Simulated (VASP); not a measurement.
# TiRu4 (Pm-3m) in VASP: a series of runs

The runs below take TiRu4 through single point, with PBE.

Everything below comes from runs of VASP 6.6.1. Logs are shortened: lines on timing, memory, paths and dates and some standing lists are left out, and cuts for length are marked.

### 1 The cell of the first run

Symmetry: Pm-3m, No. 221, cubic system. The conventional cell has a = 4.404 Å, b = 4.404 Å, c = 4.404 Å, α = 90.00°, β = 90.00°, γ = 90.00°. Ti (site symmetry m-3m) has 6 Ru at 2.20 Å within 2.9 Å. Within 2.9 Å of Ru (site symmetry 4/mmm) lie 2 Ti at 2.20 Å. Within 4.1 Å of Ru (site symmetry m-3m) lie 12 Ru at 3.11 Å and 8 Ti at 3.81 Å.

The cell was generated, and may not be a known phase.

### 2 Single point, PBE

Input file INCAR:

```
SYSTEM = TiRu4
  PREC = Accurate
  ENCUT = 500
  EDIFF = 1E-6
  ISMEAR = 0
  SIGMA = 0.2
  LREAL = .FALSE.
  LASPH = .TRUE.
  NELM = 120
  ALGO = Normal
  ISIF = 2
  LWAVE = .FALSE.
  LCHARG = .FALSE.
  GGA = PE
  NBANDS = 42
  GGA_COMPAT = .FALSE.
```

Input file KPOINTS:

```
regular mesh
0
G
  4 4 4
  0 0 0
```

Input file POSCAR:

```
TiRu4
1.0
    4.4041829478      0.0000000000      0.0000000000
    0.0000000000      4.4041829478      0.0000000000
    0.0000000000      0.0000000000      4.4041829478
Ti Ru
1 4
Direct
    0.0000000000      0.0000000000      0.0000000000
    0.5000000000      0.0000000000      0.0000000000
    0.0000000000      0.5000000000      0.0000000000
    0.0000000000      0.0000000000      0.5000000000
    0.5000000000      0.5000000000      0.5000000000
```

Potentials or basis: VASP PAW PBE potentials, release 64 (Ti_sv, Ru_pv).

Run with:

```
cat potpaw_PBE.64/Ti_sv/POTCAR potpaw_PBE.64/Ru_pv/POTCAR > POTCAR
mpirun -np 1 vasp_std > vasp.out
```

OUTCAR:

```text
SYSTEM = TiRu4
   PREC = Accurate
   ENCUT = 500
   EDIFF = 1E-6
   ISMEAR = 0
   LREAL = .FALSE.
   LASPH = .TRUE.
   NELM = 120
   ISIF = 2
   GGA = PE

 ion  position               nearest neighbor table
   1  0.000  0.000  0.000-   2 2.20   3 2.20   4 2.20   4 2.20   3 2.20   2 2.20
   2  0.500  0.000  0.000-   1 2.20   1 2.20   4 3.11   5 3.11   4 3.11   5 3.11   3 3.11   5 3.11
                             5 3.11   3 3.11   3 3.11   4 3.11   4 3.11   3 3.11
   3  0.000  0.500  0.000-   1 2.20   1 2.20   4 3.11   5 3.11   4 3.11   5 3.11   2 3.11   2 3.11
                             4 3.11   4 3.11   2 3.11   5 3.11   5 3.11   2 3.11
   4  0.000  0.000  0.500-   1 2.20   1 2.20   3 3.11   5 3.11   2 3.11   2 3.11   3 3.11   3 3.11
                             5 3.11   3 3.11   2 3.11   5 3.11   2 3.11   5 3.11
   5  0.500  0.500  0.500-   2 3.11   3 3.11   4 3.11   2 3.11   3 3.11   2 3.11   4 3.11   2 3.11
                             3 3.11   4 3.11   3 3.11   4 3.11

  LATTYP: Found a simple cubic cell.
 ALAT       =     4.4041829478

  Lattice vectors:

 A1 = (   4.4041829478,   0.0000000000,   0.0000000000)
 A2 = (   0.0000000000,   4.4041829478,   0.0000000000)
 A3 = (   0.0000000000,   0.0000000000,   4.4041829478)

Analysis of symmetry for initial positions (statically):
=====================================================================
 Subroutine PRICEL returns:
 Original cell was already a primitive cell.

 Routine SETGRP: Setting up the symmetry group for a
 simple cubic supercell.

 Subroutine GETGRP returns: Found 48 space group operations
 (whereof 48 operations were pure point group operations)
 out of a pool of 48 trial point group operations.

The static configuration has the point symmetry O_h .

Analysis of symmetry for dynamics (positions and initial velocities):
=====================================================================
 Subroutine PRICEL returns:
 Original cell was already a primitive cell.

 Routine SETGRP: Setting up the symmetry group for a
 simple cubic supercell.

 Subroutine GETGRP returns: Found 48 space group operations
 (whereof 48 operations were pure point group operations)
 out of a pool of 48 trial point group operations.

The dynamic configuration has the point symmetry O_h .

 Subroutine INISYM returns: Found 48 space group operations
 (whereof 48 operations are pure point group operations),
 and found     1 'primitive' translations

----------------------------------------------------------------------------------------

                                     Primitive cell

  volume of cell :      85.4272

  direct lattice vectors                    reciprocal lattice vectors
     4.404182948  0.000000000  0.000000000     0.227056871  0.000000000  0.000000000
     0.000000000  4.404182948  0.000000000     0.000000000  0.227056871  0.000000000
     0.000000000  0.000000000  4.404182948     0.000000000  0.000000000  0.227056871

  length of vectors
     4.404182948  4.404182948  4.404182948     0.227056871  0.227056871  0.227056871

  position of ions in fractional coordinates (direct lattice)
     0.000000000  0.000000000  0.000000000
     0.500000000  0.000000000  0.000000000
     0.000000000  0.500000000  0.000000000
     0.000000000  0.000000000  0.500000000
     0.500000000  0.500000000  0.500000000

  ion indices of the primitive-cell ions
   primitive index   ion index
                 1           1
                 2           2
                 3           3
                 4           4
                 5           5

----------------------------------------------------------------------------------------

 KPOINTS: regular mesh

Automatic generation of k-mesh.
 Grid dimensions read from file:
 generate k-points for:    4    4    4

 Generating k-lattice:

  Cartesian coordinates                     Fractional coordinates (reciprocal lattice)
     0.056764218  0.000000000  0.000000000     0.250000000  0.000000000  0.000000000
     0.000000000  0.056764218  0.000000000     0.000000000  0.250000000  0.000000000
     0.000000000  0.000000000  0.056764218     0.000000000  0.000000000  0.250000000

  Length of vectors
     0.056764218  0.056764218  0.056764218

  Shift w.r.t. Gamma in fractional coordinates (k-lattice)
     0.000000000  0.000000000  0.000000000

 Subroutine IBZKPT returns following result:
 ===========================================

 Found     10 irreducible k-points:

 Following reciprocal coordinates:
            Coordinates               Weight
  0.000000  0.000000  0.000000      1.000000
  0.250000  0.000000  0.000000      6.000000
  0.500000  0.000000  0.000000      3.000000
  0.250000  0.250000  0.000000     12.000000
  0.500000  0.250000  0.000000     12.000000
  0.500000  0.500000  0.000000      3.000000
  0.250000  0.250000  0.250000      8.000000
  0.500000  0.250000  0.250000     12.000000
  0.500000  0.500000  0.250000      6.000000
  0.500000  0.500000  0.500000      1.000000
   k-points           NKPTS =     10   k-points in BZ     NKDIM =     10   number of bands    NBANDS=     42
   number of dos      NEDOS =    301   number of ions     NIONS =      5
   total plane-waves  NPLWV =  32768
   dimension x,y,z NGX =    32 NGY =   32 NGZ =   32
   dimension x,y,z NGXF=    64 NGYF=   64 NGZF=   64
   ions per type =               1   4
   NGX,Y,Z   is equivalent  to a cutoff of  12.08, 12.08, 12.08 a.u.
   NGXF,Y,Z  is equivalent  to a cutoff of  24.16, 24.16, 24.16 a.u.
 SYSTEM =  TiRu4
   PREC   = accura    normal or accurate (medium, high low for compatibility)
   ISTART =      0    job   : 0-new  1-cont  2-samecut
   ICHARG =      2    charge: 1-file 2-atom 10-const
   ISPIN  =      1    spin polarized calculation?
   LNONCOLLINEAR =      F non collinear calculations
   LSORBIT =      F    spin-orbit coupling
   LASPH  =      T    aspherical Exc in radial PAW
   ENCUT  =  500.0 eV  36.75 Ry    6.06 a.u.   8.03  8.03  8.03*2*pi/ulx,y,z
   NELM   =    120;   NELMIN=  2; NELMDL= -5     # of ELM steps
   EDIFF  = 0.1E-05   stopping-criterion for ELM
   LREAL  =      F    real-space projection
   EDIFFG = 0.1E-04   stopping-criterion for IOM
   NSW    =      0    number of steps for IOM
   IBRION =     -1    ionic relax: 0-MD 1-quasi-New 2-CG
   NFREE  =      0    steps in history (QN), initial steepest desc. (CG)
   ISIF   =      2    stress and relaxation
   ISYM   =      2    0-nonsym 1-usesym 2-fastsym
   POTIM  = 0.5000    time-step for ionic-motion
   TEBEG  =    0.0;   TEEND  =   0.0 temperature during run
   PSTRESS=    0.0 pullay stress
   NELECT =      68.0000    total number of electrons
   NUPDOWN=      -1.0000    fix difference up-down
   EMIN   =  10.00;   EMAX   =-10.00  energy-range for DOS
   EFERMI =   0.00;   METHOD = LEGACY
   ISMEAR =     0;   SIGMA  =   0.20  broadening in eV -4-tet -1-fermi 0-gaus
   EFERMI_NEDOS =   21; number of points for ismear=-14 and -15
   IALGO  =     38    algorithm
   IMIX   =      4    mixing-type and parameters
     AMIX     =   0.40;   BMIX     =  1.00
     AMIX_MAG =   1.60;   BMIX_MAG =  1.00
  volume/ion in A,a.u.               =      17.09       115.30
  Fermi-wavevector in a.u.,A,eV,Ry     =   1.517210  2.867112 31.319620  2.301927
  Thomas-Fermi vector in A             =   2.626496
   LORBIT       =      0    0 simple, 1 ext, 2 COOP (PROOUT), +10 PAW based schemes
   GGA     = PE    functional components
   LHFCALC =     F    Hartree Fock is set to
   AEXX    =    0.0000 exact exchange contribution
   IVDW    =     0    specifies the selected vdW correction
   LEPSILON=     F    determine dielectric tensor
   LRPA    =     F    only Hartree local field effects (RPA)
 non-spin polarized calculation
 Gauss-broadening in eV      SIGMA  =   0.20
  energy-cutoff  :      500.00
  volume of cell :       85.43
 maximum number of plane-waves:      2178
   NGX = 17   NGY = 17   NGZ = 17

 number of electron      67.9999994 magnetization

 Free energy of the ion-electron system (eV)
  ---------------------------------------------------
  ext. energy  EPLUGINS =         0.00000000
  ---------------------------------------------------
  free energy    TOTEN  =       -37.57713033 eV

  energy without entropy =      -37.41685951  energy(sigma->0) =      -37.49699492

 E-fermi :   8.7001     XC(G=0): -12.2944

 val. band max:        8.5507034141   @ k =   0.2500   0.2500   0.0000
 cond. band min:       8.7264620263   @ k =   0.2500   0.2500   0.0000
 fundamental gap:      0.1757586122
 Fermi energy:         8.7001343541

 k-point     1 :       0.0000    0.0000    0.0000
  band No.  band energies     occupation
      1     -47.5705      2.00000
      2     -34.1980      2.00000
      3     -34.1980      2.00000
      4     -34.1980      2.00000
      5     -33.6912      2.00000
      6     -33.6912      2.00000
[... 34 lines left out ...]
     41      13.1635      0.00000
     42      13.1635      0.00000

 k-point     2 :       0.2500    0.0000    0.0000
  band No.  band energies     occupation
      1     -47.5835      2.00000
      2     -34.1917      2.00000
      3     -34.1917      2.00000
      4     -34.0881      2.00000
      5     -33.6877      2.00000
      6     -33.6877      2.00000
[... 34 lines left out ...]
     41      12.7540      0.00000
     42      12.8512      0.00000

 k-point     3 :       0.5000    0.0000    0.0000
  band No.  band energies     occupation
      1     -47.5963      2.00000
      2     -34.1852      2.00000
      3     -34.1852      2.00000
      4     -33.9679      2.00000
      5     -33.6861      2.00000
      6     -33.6861      2.00000
[... 34 lines left out ...]
     41      12.4510      0.00000
     42      12.4510      0.00000

 k-point     4 :       0.2500    0.2500    0.0000
  band No.  band energies     occupation
      1     -47.5964      2.00000
      2     -34.1857      2.00000
      3     -34.0847      2.00000
      4     -34.0831      2.00000
      5     -33.7063      2.00000
      6     -33.6896      2.00000
[... 34 lines left out ...]
     41      12.5346      0.00000
     42      12.7115      0.00000

 k-point     5 :       0.5000    0.2500    0.0000
  band No.  band energies     occupation
      1     -47.6092      2.00000
      2     -34.1795      2.00000
      3     -34.0796      2.00000
      4     -33.9677      2.00000
      5     -33.7204      2.00000
      6     -33.6880      2.00000
[... 34 lines left out ...]
     41      12.0651      0.00000
     42      12.4274      0.00000

 k-point     6 :       0.5000    0.5000    0.0000
  band No.  band energies     occupation
      1     -47.6220      2.00000
      2     -34.1736      2.00000
      3     -33.9695      2.00000
      4     -33.9655      2.00000
      5     -33.7360      2.00000
      6     -33.6965      2.00000
[... 34 lines left out ...]
     41      10.4441      0.00000
     42      11.3029      0.00000

 k-point     7 :       0.2500    0.2500    0.2500
  band No.  band energies     occupation
      1     -47.6093      2.00000
      2     -34.0818      2.00000
      3     -34.0789      2.00000
      4     -34.0789      2.00000
      5     -33.7207      2.00000
      6     -33.7207      2.00000
[... 34 lines left out ...]
     41      11.9137      0.00000
     42      11.9137      0.00000

 k-point     8 :       0.5000    0.2500    0.2500
  band No.  band energies     occupation
      1     -47.6221      2.00000
      2     -34.0769      2.00000
      3     -34.0746      2.00000
      4     -33.9675      2.00000
      5     -33.7395      2.00000
      6     -33.7278      2.00000
[... 34 lines left out ...]
     41      11.4910      0.00000
     42      11.6636      0.00000

 k-point     9 :       0.5000    0.5000    0.2500
  band No.  band energies     occupation
      1     -47.6349      2.00000
      2     -34.0719      2.00000
      3     -33.9694      2.00000
      4     -33.9655      2.00000
      5     -33.7546      2.00000
      6     -33.7451      2.00000
[... 34 lines left out ...]
     41      10.3415      0.00000
     42      11.4931      0.00000

 k-point    10 :       0.5000    0.5000    0.5000
  band No.  band energies     occupation
      1     -47.6477      2.00000
      2     -33.9713      2.00000
      3     -33.9654      2.00000
      4     -33.9654      2.00000
      5     -33.7704      2.00000
      6     -33.7704      2.00000
[... 34 lines left out ...]
     41      10.1852      0.00000
     42      10.1852      0.00000

------------------------ aborting loop because EDIFF is reached ----------------------------------------

  FORCE on cell =-STRESS in cart. coord.  units (eV):
  Direction    XX          YY          ZZ          XY          YZ          ZX
  --------------------------------------------------------------------------------------
  -------------------------------------------------------------------------------------
  Total        0.2402650      0.2402650      0.2402650      0.0000000      0.0000000      0.0000000
  in kB        4.5061443      4.5061443      4.5061443      0.0000000      0.0000000      0.0000000
  external PRESSURE =       4.5061443 kB  Pullay stress =       0.0000000 kB

 VOLUME and BASIS-vectors are now :
 -----------------------------------------------------------------------------
  energy-cutoff  :      500.00
  volume of cell :       85.43
      direct lattice vectors                 reciprocal lattice vectors
     4.404182948  0.000000000  0.000000000     0.227056871  0.000000000  0.000000000
     0.000000000  4.404182948  0.000000000     0.000000000  0.227056871  0.000000000
     0.000000000  0.000000000  4.404182948     0.000000000  0.000000000  0.227056871

 POSITION                                       TOTAL-FORCE (eV/Angst)
 -----------------------------------------------------------------------------------
      0.00000      0.00000      0.00000         0.000000      0.000000      0.000000
      2.20209      0.00000      0.00000         0.000000      0.000000      0.000000
      0.00000      2.20209      0.00000         0.000000      0.000000      0.000000
      0.00000      0.00000      2.20209         0.000000      0.000000      0.000000
      2.20209      2.20209      2.20209         0.000000      0.000000      0.000000
 -----------------------------------------------------------------------------------
    total drift:                                0.000000      0.000000     -0.000000

  FREE ENERGIE OF THE ION-ELECTRON SYSTEM (eV)
  ---------------------------------------------------
  free  energy   TOTEN  =       -37.5771303302 eV

  energy  without entropy=      -37.4168595119  energy(sigma->0) =      -37.49699492
```

Run time: 38 s. Hardware: 1 thread of Intel Xeon 8481C, shared host; peak memory 0.18 GiB.

Results:

* Free energy: -37.5771 eV
* Pressure: 0.5 GPa
* Band gap on the k mesh: zero (bands 34 and 35 overlap by 1.23 eV)

### 3 Single point, PBE

Input file INCAR:

```
  PREC = Accurate
  ENCUT = 500
  EDIFF = 1E-6
  ISMEAR = 0
  SIGMA = 0.2
  LREAL = False
  LASPH = True
  NELM = 120
  ALGO = Normal
  ISIF = 2
  LWAVE = False
  LCHARG = False
  GGA = PE
  NBANDS = 42
  GGA_COMPAT = False
```

Input file KPOINTS:

```
Automatic mesh
0
Gamma
  4 4 4
```

Input file POSCAR:

```
TiRu4
1.0
    4.4026641452      0.0000000000      0.0000000000
    0.0000000000      4.4026641452      0.0000000000
    0.0000000000      0.0000000000      4.4026641452
Ti Ru
1 4
Direct
    0.5000000000      0.5000000000      0.5000000000
    0.0000000000      0.0000000000      0.0000000000
    0.5000000000      0.5000000000      0.0000000000
    0.5000000000      0.0000000000      0.5000000000
    0.0000000000      0.5000000000      0.5000000000
```

Potentials or basis: VASP PAW PBE potentials, release 64 (Ti_sv, Ru_pv).

Run with:

```
cat potpaw_PBE.64/Ti_sv/POTCAR potpaw_PBE.64/Ru_pv/POTCAR > POTCAR
mpirun -np 1 vasp_std > vasp.out
```

OUTCAR:

```text
PREC = Accurate
   ENCUT = 500
   EDIFF = 1E-6
   ISMEAR = 0
   LREAL = False
   LASPH = True
   NELM = 120
   ISIF = 2
   GGA = PE

 ion  position               nearest neighbor table
   1  0.500  0.500  0.500-   3 2.20   4 2.20   5 2.20   3 2.20   4 2.20   5 2.20
   2  0.000  0.000  0.000-   3 3.11   4 3.11   5 3.11   4 3.11   5 3.11   3 3.11   5 3.11   5 3.11
                             3 3.11   4 3.11   4 3.11   3 3.11
   3  0.500  0.500  0.000-   1 2.20   1 2.20   4 3.11   5 3.11   2 3.11   4 3.11   5 3.11   2 3.11
                             4 3.11   4 3.11   2 3.11   5 3.11   5 3.11   2 3.11
   4  0.500  0.000  0.500-   1 2.20   1 2.20   3 3.11   5 3.11   2 3.11   3 3.11   2 3.11   3 3.11
                             5 3.11   3 3.11   2 3.11   5 3.11   2 3.11   5 3.11
   5  0.000  0.500  0.500-   1 2.20   1 2.20   3 3.11   4 3.11   2 3.11   3 3.11   2 3.11   4 3.11
                             2 3.11   2 3.11   3 3.11   4 3.11   3 3.11   4 3.11

  LATTYP: Found a simple cubic cell.
 ALAT       =     4.4026641452

  Lattice vectors:

 A1 = (   4.4026641452,   0.0000000000,   0.0000000000)
 A2 = (   0.0000000000,   4.4026641452,   0.0000000000)
 A3 = (   0.0000000000,   0.0000000000,   4.4026641452)

Analysis of symmetry for initial positions (statically):
[... 169 lines left out ...]
 Fermi energy:         8.7143478922

 k-point     1 :       0.0000    0.0000    0.0000
  band No.  band energies     occupation
      1     -47.5557      2.00000
      2     -34.1871      2.00000
      3     -34.1871      2.00000
      4     -34.1871      2.00000
      5     -33.6785      2.00000
      6     -33.6785      2.00000
[... 439 lines left out ...]
     41      10.2011      0.00000
     42      10.2011      0.00000

------------------------ aborting loop because EDIFF is reached ----------------------------------------

  FORCE on cell =-STRESS in cart. coord.  units (eV):
  Direction    XX          YY          ZZ          XY          YZ          ZX
  --------------------------------------------------------------------------------------
  -------------------------------------------------------------------------------------
  Total        0.3272132      0.3272132      0.3272132      0.0000000     -0.0000000      0.0000000
  in kB        6.1432020      6.1432020      6.1432020      0.0000000     -0.0000000      0.0000000
  external PRESSURE =       6.1432020 kB  Pullay stress =       0.0000000 kB

 VOLUME and BASIS-vectors are now :
 -----------------------------------------------------------------------------
  energy-cutoff  :      500.00
  volume of cell :       85.34
      direct lattice vectors                 reciprocal lattice vectors
     4.402664145  0.000000000  0.000000000     0.227135200  0.000000000  0.000000000
     0.000000000  4.402664145  0.000000000     0.000000000  0.227135200  0.000000000
     0.000000000  0.000000000  4.402664145     0.000000000  0.000000000  0.227135200

 POSITION                                       TOTAL-FORCE (eV/Angst)
 -----------------------------------------------------------------------------------
      2.20133      2.20133      2.20133         0.000000      0.000000      0.000000
      0.00000      0.00000      0.00000         0.000000      0.000000      0.000000
      2.20133      2.20133      0.00000         0.000000      0.000000      0.000000
      2.20133      0.00000      2.20133         0.000000      0.000000      0.000000
      0.00000      2.20133      2.20133         0.000000      0.000000      0.000000
 -----------------------------------------------------------------------------------
    total drift:                                0.000000     -0.000000     -0.000000

  FREE ENERGIE OF THE ION-ELECTRON SYSTEM (eV)
  ---------------------------------------------------
  free  energy   TOTEN  =       -37.5768338652 eV

  energy  without entropy=      -37.4168936947  energy(sigma->0) =      -37.49686378
```

It took 37 s on 1 thread of Intel Xeon (Emerald Rapids), shared host; peak memory 0.18 GiB.

What came out:

```yaml
Free_energy: -37.5768 eV
Pressure: 0.6 GPa
Band_gap_on_the_k_mesh: zero (bands 34 and 35 overlap by 1.23 eV)
```

Levels at points of the mesh, in eV from the Fermi level:
```tsv
k point	band 31	band 32	band 33	band 34	band 35	band 36	band 37	band 38
(0.00, 0.00, 0.00)	0.40	0.40	0.40	0.58	0.91	0.91	0.91	2.16
(0.50, 0.00, 0.00)	-1.00	-0.71	-0.71	-0.44	-0.43	0.17	0.40	0.93
(0.50, 0.50, 0.00)	-1.02	-1.02	-0.73	-0.73	-0.66	-0.36	1.08	1.67
(0.50, 0.50, 0.50)	-1.09	0.28	0.28	0.28	0.33	0.33	0.33	0.67
```

The gap in the log of VASP goes by the Fermi energy; the results here count the filled bands.